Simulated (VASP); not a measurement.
# MgS (Imm2) in VASP: a series of runs

MgS is run at these levels: PBEsol; tasks: single point.

Program: VASP 6.6.1. These are calculated values, not measurements. Logs are shortened: lines on timing, memory, paths and dates and some standing lists are left out, and cuts for length are marked.

## Step 1: The cell of the first run

The structure is orthorhombic, space group Imm2 (No. 44). Conventional cell: a = 3.919 Å, b = 4.059 Å, c = 5.543 Å, α = 90.00°, β = 90.00°, γ = 90.00°. Mg (site symmetry mm2) has 4 S at 2.40 to 2.46 Å within 3.2 Å. S (site symmetry mm2) has 4 Mg at 2.40 to 2.46 Å within 3.2 Å.

## Step 2: Single point, PBEsol

The input, INCAR:

```
  PREC = Accurate
  ENCUT = 600
  EDIFF = 1E-6
  ISMEAR = 0
  SIGMA = 0.1
  LREAL = F
  LASPH = T
  NELM = 120
  ALGO = Normal
  ISIF = 2
  LWAVE = F
  LCHARG = F
  GGA = PS
  NBANDS = 16
  GGA_COMPAT = F
```

The input, KPOINTS:

```
Automatic mesh
0
Gamma
  6 4 4
```

The input, POSCAR:

```
MgS
1.0
    3.9191405045      0.0000000000      0.0000000000
    0.0000000000      5.5425016395      0.0000000000
    0.0000000000      0.0000000000      4.0590233450
Mg S
2 2
Direct
    0.0000000000      0.0000000000      0.0000000000
    0.5000000000      0.5000000000      0.4999970000
    0.5000000000      0.2500000000      0.0000000000
    0.0000000000      0.7500000000      0.4999970000
```

Potentials or basis: VASP PAW PBE potentials, release 64 (Mg, S).

Command:

```
> cat potpaw_PBE.64/Mg/POTCAR potpaw_PBE.64/S/POTCAR > POTCAR
> mpirun -np 1 vasp_std > vasp.out
```

OUTCAR:

```text
PREC = Accurate
   ENCUT = 600
   EDIFF = 1E-6
   ISMEAR = 0
   LREAL = F
   LASPH = T
   NELM = 120
   ISIF = 2
   GGA = PS

 ion  position               nearest neighbor table
   1  0.000  0.000  0.000-   3 2.40   3 2.40   4 2.46   4 2.46
   2  0.500  0.500  0.500-   4 2.40   4 2.40   3 2.46   3 2.46
   3  0.500  0.250  0.000-   1 2.40   1 2.40   2 2.46   2 2.46
   4  0.000  0.750  0.500-   2 2.40   2 2.40   1 2.46   1 2.46

  LATTYP: Found a simple orthorhombic cell.
 ALAT       =     3.9191405045
 B/A-ratio  =     1.0356922239
 C/A-ratio  =     1.4142135586

  Lattice vectors:

 A1 = (  -3.9191405045,   0.0000000000,   0.0000000000)
 A2 = (   0.0000000000,   0.0000000000,   4.0590233450)
 A3 = (   0.0000000000,   5.5425016395,   0.0000000000)

Analysis of symmetry for initial positions (statically):
=====================================================================
 Subroutine PRICEL returns following result:

  LATTYP: Found a body centered orthorhombic cell.
 ALAT       =     3.9191405046
 B/A-ratio  =     1.0356922239
 C/A-ratio  =     1.4142135586

  Lattice vectors:

 A1 = (   1.9595702523,   2.7712508198,   2.0294994954)
 A2 = (  -1.9595702523,   2.7712508197,  -2.0294994954)
 A3 = (  -1.9595702522,  -2.7712508198,   2.0295238496)

   2 primitive cells build up your supercell.

 Routine SETGRP: Setting up the symmetry group for a
 simple orthorhombic supercell.

 Subroutine GETGRP returns: Found  4 space group operations
 (whereof  4 operations were pure point group operations)
 out of a pool of  8 trial point group operations.

The static configuration has the point symmetry C_2v.

Analysis of symmetry for dynamics (positions and initial velocities):
=====================================================================
 Subroutine PRICEL returns following result:

  LATTYP: Found a body centered orthorhombic cell.
 ALAT       =     3.9191405046
 B/A-ratio  =     1.0356922239
 C/A-ratio  =     1.4142135586

  Lattice vectors:

 A1 = (   1.9595702523,   2.7712508198,   2.0294994954)
 A2 = (  -1.9595702523,   2.7712508197,  -2.0294994954)
 A3 = (  -1.9595702522,  -2.7712508198,   2.0295238496)

   2 primitive cells build up your supercell.

 Routine SETGRP: Setting up the symmetry group for a
 simple orthorhombic supercell.

 Subroutine GETGRP returns: Found  4 space group operations
 (whereof  4 operations were pure point group operations)
 out of a pool of  8 trial point group operations.

The dynamic configuration has the point symmetry C_2v.

 Subroutine INISYM returns: Found  4 space group operations
 (whereof  4 operations are pure point group operations),
 and found     2 'primitive' translations

----------------------------------------------------------------------------------------

                                     Primitive cell

  volume of cell :      44.0847

  direct lattice vectors                    reciprocal lattice vectors
     1.959570252  2.771250820  2.029499495     0.000001531  0.180423943  0.246364683
    -1.959570252  2.771250820 -2.029499495    -0.255157987  0.180423943  0.000000000
    -1.959570252 -2.771250820  2.029523850    -0.255156456  0.000000000  0.246364683

  length of vectors
     3.954568862  3.954568862  3.954581360     0.305365938  0.312503436  0.354683484

  position of ions in fractional coordinates (direct lattice)
     0.000000000  0.000000000  0.000000000
     0.249997000  0.750000000  0.499997000

  ion indices of the primitive-cell ions
   primitive index   ion index
                 1           1
                 2           4

----------------------------------------------------------------------------------------

 KPOINTS: Automatic mesh

Automatic generation of k-mesh.
 Grid dimensions read from file:
 generate k-points for:    6    4    4

 Generating k-lattice:

  Cartesian coordinates                     Fractional coordinates (reciprocal lattice)
     0.042526331  0.000000000  0.000000000     0.166666667  0.000000000  0.000000000
     0.000000000  0.045105986  0.000000000     0.000000000  0.250000000  0.000000000
     0.000000000  0.000000000  0.061591171     0.000000000  0.000000000  0.250000000

  Length of vectors
     0.042526331  0.045105986  0.061591171

  Shift w.r.t. Gamma in fractional coordinates (k-lattice)
     0.000000000  0.000000000  0.000000000

 Subroutine IBZKPT returns following result:
 ===========================================

 Found     36 irreducible k-points:

 Following reciprocal coordinates:
            Coordinates               Weight
  0.000000  0.000000  0.000000      1.000000
  0.166667  0.000000  0.000000      2.000000
  0.333333  0.000000  0.000000      2.000000
  0.500000  0.000000  0.000000      1.000000
  0.000000  0.250000  0.000000      2.000000
  0.166667  0.250000  0.000000      4.000000
[... 16 lines left out ...]
  0.333333  0.500000  0.250000      4.000000
  0.500000  0.500000  0.250000      2.000000
 [... further k-points ...]
   k-points           NKPTS =     36   k-points in BZ     NKDIM =     36   number of bands    NBANDS=     16
   number of dos      NEDOS =    301   number of ions     NIONS =      4
   total plane-waves  NPLWV =  49152
   dimension x,y,z NGX =    32 NGY =   48 NGZ =   32
   dimension x,y,z NGXF=    64 NGYF=   96 NGZF=   64
   ions per type =               2   2
   NGX,Y,Z   is equivalent  to a cutoff of  13.57, 14.40, 13.11 a.u.
   NGXF,Y,Z  is equivalent  to a cutoff of  27.15, 28.79, 26.21 a.u.
 SYSTEM =  unknown system
   PREC   = accura    normal or accurate (medium, high low for compatibility)
   ISTART =      0    job   : 0-new  1-cont  2-samecut
   ICHARG =      2    charge: 1-file 2-atom 10-const
   ISPIN  =      1    spin polarized calculation?
   LNONCOLLINEAR =      F non collinear calculations
   LSORBIT =      F    spin-orbit coupling
   LASPH  =      T    aspherical Exc in radial PAW
   ENCUT  =  600.0 eV  44.10 Ry    6.64 a.u.   7.83 11.07  8.11*2*pi/ulx,y,z
   NELM   =    120;   NELMIN=  2; NELMDL= -5     # of ELM steps
   EDIFF  = 0.1E-05   stopping-criterion for ELM
   LREAL  =      F    real-space projection
   EDIFFG = 0.1E-04   stopping-criterion for IOM
   NSW    =      0    number of steps for IOM
   IBRION =     -1    ionic relax: 0-MD 1-quasi-New 2-CG
   NFREE  =      0    steps in history (QN), initial steepest desc. (CG)
   ISIF   =      2    stress and relaxation
   ISYM   =      2    0-nonsym 1-usesym 2-fastsym
   POTIM  = 0.5000    time-step for ionic-motion
   TEBEG  =    0.0;   TEEND  =   0.0 temperature during run
   PSTRESS=    0.0 pullay stress
   NELECT =      16.0000    total number of electrons
   NUPDOWN=      -1.0000    fix difference up-down
   EMIN   =  10.00;   EMAX   =-10.00  energy-range for DOS
   EFERMI =   0.00;   METHOD = LEGACY
   ISMEAR =     0;   SIGMA  =   0.10  broadening in eV -4-tet -1-fermi 0-gaus
   EFERMI_NEDOS =   21; number of points for ismear=-14 and -15
   IALGO  =     38    algorithm
   IMIX   =      4    mixing-type and parameters
     AMIX     =   0.40;   BMIX     =  1.00
     AMIX_MAG =   1.60;   BMIX_MAG =  1.00
  volume/ion in A,a.u.               =      22.04       148.75
  Fermi-wavevector in a.u.,A,eV,Ry     =   0.926849  1.751490 11.688060  0.859048
  Thomas-Fermi vector in A             =   2.052855
   LORBIT       =      0    0 simple, 1 ext, 2 COOP (PROOUT), +10 PAW based schemes
   GGA     = PS    functional components
   LHFCALC =     F    Hartree Fock is set to
   AEXX    =    0.0000 exact exchange contribution
   IVDW    =     0    specifies the selected vdW correction
   LEPSILON=     F    determine dielectric tensor
   LRPA    =     F    only Hartree local field effects (RPA)
 non-spin polarized calculation
 Gauss-broadening in eV      SIGMA  =   0.10
  energy-cutoff  :      600.00
  volume of cell :       88.17
 maximum number of plane-waves:      2976
 NGX is ok and might be reduce to    32

 number of electron      16.0000001 magnetization

 Free energy of the ion-electron system (eV)
  ---------------------------------------------------
  ext. energy  EPLUGINS =         0.00000000
  ---------------------------------------------------
  free energy    TOTEN  =       -17.80326038 eV

  energy without entropy =      -17.80326038  energy(sigma->0) =      -17.80326038

 E-fermi :   1.6517     XC(G=0):  -8.6880

 val. band max:        1.2286702260   @ k =   0.0000   0.0000   0.0000
 cond. band min:       4.6110082059   @ k =   0.0000   0.0000   0.0000
 fundamental gap:      3.3823379800
 Fermi energy:         1.6516808108

 k-point     1 :       0.0000    0.0000    0.0000
  band No.  band energies     occupation
      1     -10.1814      2.00000
      2      -9.1855      2.00000
      3      -1.6933      2.00000
      4      -0.0697      2.00000
      5       0.1674      2.00000
      6       1.1213      2.00000
[... 8 lines left out ...]
     15      11.8909      0.00000
     16      12.1779      0.00000

 k-point     2 :       0.1667    0.0000    0.0000
  band No.  band energies     occupation
      1     -10.0653      2.00000
      2      -9.1809      2.00000
      3      -1.5221      2.00000
      4      -0.3854      2.00000
      5       0.0470      2.00000
      6       0.4481      2.00000
[... 8 lines left out ...]
     15      10.9009      0.00000
     16      11.6602      0.00000

 k-point     3 :       0.3333    0.0000    0.0000
  band No.  band energies     occupation
      1      -9.7675      2.00000
      2      -9.2285      2.00000
      3      -1.2954      2.00000
      4      -0.8774      2.00000
      5      -0.7116      2.00000
      6       0.3545      2.00000
[... 8 lines left out ...]
     15      10.1758      0.00000
     16      10.2684      0.00000
[... 362 lines left out ...]
 k-point    23 :       0.3333    0.5000    0.2500
  band No.  band energies     occupation
      1      -9.3870      2.00000
      2      -9.3870      2.00000
      3      -1.4892      2.00000
      4      -1.4892      2.00000
      5      -0.3740      2.00000
      6      -0.3740      2.00000
[... 8 lines left out ...]
     15       9.9527      0.00000
     16       9.9527      0.00000

 k-point    24 :       0.5000    0.5000    0.2500
  band No.  band energies     occupation
      1      -9.3087      2.00000
      2      -9.3087      2.00000
      3      -1.7379      2.00000
      4      -1.7379      2.00000
      5      -0.1761      2.00000
      6      -0.1761      2.00000
[... 8 lines left out ...]
     15      10.0336      0.00000
     16      10.0336      0.00000

 [... further k-points ...]

------------------------ aborting loop because EDIFF is reached ----------------------------------------

  FORCE on cell =-STRESS in cart. coord.  units (eV):
  Direction    XX          YY          ZZ          XY          YZ          ZX
  --------------------------------------------------------------------------------------
  -------------------------------------------------------------------------------------
  Total        1.8247119      0.8700697     -0.3160404      0.0000000      0.0000000      0.0000000
  in kB       33.1578746     15.8105293     -5.7429500      0.0000000      0.0000000      0.0000000
  external PRESSURE =      14.4084846 kB  Pullay stress =       0.0000000 kB

 VOLUME and BASIS-vectors are now :
 -----------------------------------------------------------------------------
  energy-cutoff  :      600.00
  volume of cell :       88.17
      direct lattice vectors                 reciprocal lattice vectors
     3.919140505  0.000000000  0.000000000     0.255157987  0.000000000  0.000000000
     0.000000000  5.542501640  0.000000000     0.000000000  0.180423943  0.000000000
     0.000000000  0.000000000  4.059023345     0.000000000  0.000000000  0.246364683

 POSITION                                       TOTAL-FORCE (eV/Angst)
 -----------------------------------------------------------------------------------
      0.00000      0.00000      0.00000         0.000000     -0.247620     -0.000000
      1.95957      2.77125      2.02950         0.000000     -0.247620     -0.000000
      1.95957      1.38563      0.00000        -0.000000      0.247620     -0.000000
      0.00000      4.15688      2.02950        -0.000000      0.247620      0.000000
 -----------------------------------------------------------------------------------
    total drift:                                0.000000     -0.000657      0.006917

  FREE ENERGIE OF THE ION-ELECTRON SYSTEM (eV)
  ---------------------------------------------------
  free  energy   TOTEN  =       -17.8032603752 eV

  energy  without entropy=      -17.8032603752  energy(sigma->0) =      -17.80326038
```

It took 50 s on 1 thread of Intel Xeon 8481C, shared host; peak memory 0.24 GiB.

Results:

| Property | Result |
| --- | --- |
| Free energy | -17.8033 eV |
| Pressure | 1.4 GPa |
| Largest force | 0.248 eV/Å |
| Band gap on the k mesh | 3.38 eV |

Forces in eV/Å, atoms in the order of the input:
```
Mg   0.000 -0.248  0.000
Mg   0.000 -0.248  0.000
S    0.000  0.248  0.000
S    0.000  0.248  0.000
```

Caveat: the PAW data sets were made with another functional, which shifts forces and pressure a little. A k mesh can miss the band edges.

## Step 3: Single point, PBEsol

The input, INCAR:

```
PREC = Accurate
ENCUT = 600
EDIFF = 1E-6
ISMEAR = 0
SIGMA = 0.02
LREAL = False
LASPH = True
NELM = 120
ALGO = Normal
ISIF = 2
LWAVE = False
LCHARG = False
GGA = PS
NBANDS = 16
GGA_COMPAT = False
```

The input, KPOINTS:

```
regular mesh
0
Gamma
  6 4 6
```

POSCAR is that of step 2.

Potentials or basis: VASP PAW PBE potentials, release 64 (Mg, S).

Command:

```
> cat potpaw_PBE.64/Mg/POTCAR potpaw_PBE.64/S/POTCAR > POTCAR
> mpirun -np 1 vasp_std > vasp.out
```

It took 67 s on 1 thread of Intel Xeon 8481C, shared host; peak memory 0.25 GiB.

It converged, with:

- Free energy: -17.8073 eV
- Pressure: 1.4 GPa
- Largest force: 0.247 eV/Å
- Band gap on the k mesh: 3.38 eV

Forces in eV/Å, atoms in the order of the input:
```
Mg   0.000 -0.247  0.000
Mg   0.000 -0.247  0.000
S    0.000  0.247  0.000
S    0.000  0.247  0.000
```

Stress tensor (GPa, compression positive):
```
 3.32  0.00  0.00
 0.00  1.61  0.00
 0.00  0.00 -0.65
```

Levels at points of the mesh, in eV from the valence-band top:
```tsv
k point	band 4	band 5	band 6	band 7	band 8	band 9	band 10	band 11	band 12	band 13
(0.00, 0.00, 0.00)	-1.30	-1.06	-0.11	-0.02	0.00	3.38	3.60	5.48	7.66	7.93
(0.50, 0.00, 0.00)	-2.59	-1.45	-1.45	-0.50	-0.50	6.14	6.14	6.70	6.70	8.03
(0.00, 0.50, 0.00)	-1.84	-0.77	-0.77	-0.58	-0.58	5.06	5.06	6.43	6.43	8.49
(0.50, 0.50, 0.00)	-3.32	-0.48	-0.48	-0.37	-0.37	4.97	4.97	7.25	7.25	7.68
(0.00, 0.00, 0.50)	-2.53	-1.51	-1.51	-0.39	-0.39	6.30	6.30	6.81	6.81	8.06
(0.50, 0.00, 0.50)	-3.01	-1.10	-1.10	-1.09	-1.09	3.66	3.66	5.58	5.58	11.12
(0.00, 0.50, 0.50)	-3.34	-0.37	-0.37	-0.31	-0.31	5.13	5.13	7.58	7.58	7.67
(0.50, 0.50, 0.50)	-2.44	-1.98	-1.98	-1.45	-1.45	5.44	5.44	8.05	8.05	8.14
```

Caveat: the PAW data sets were made with another functional, which shifts forces and pressure a little.
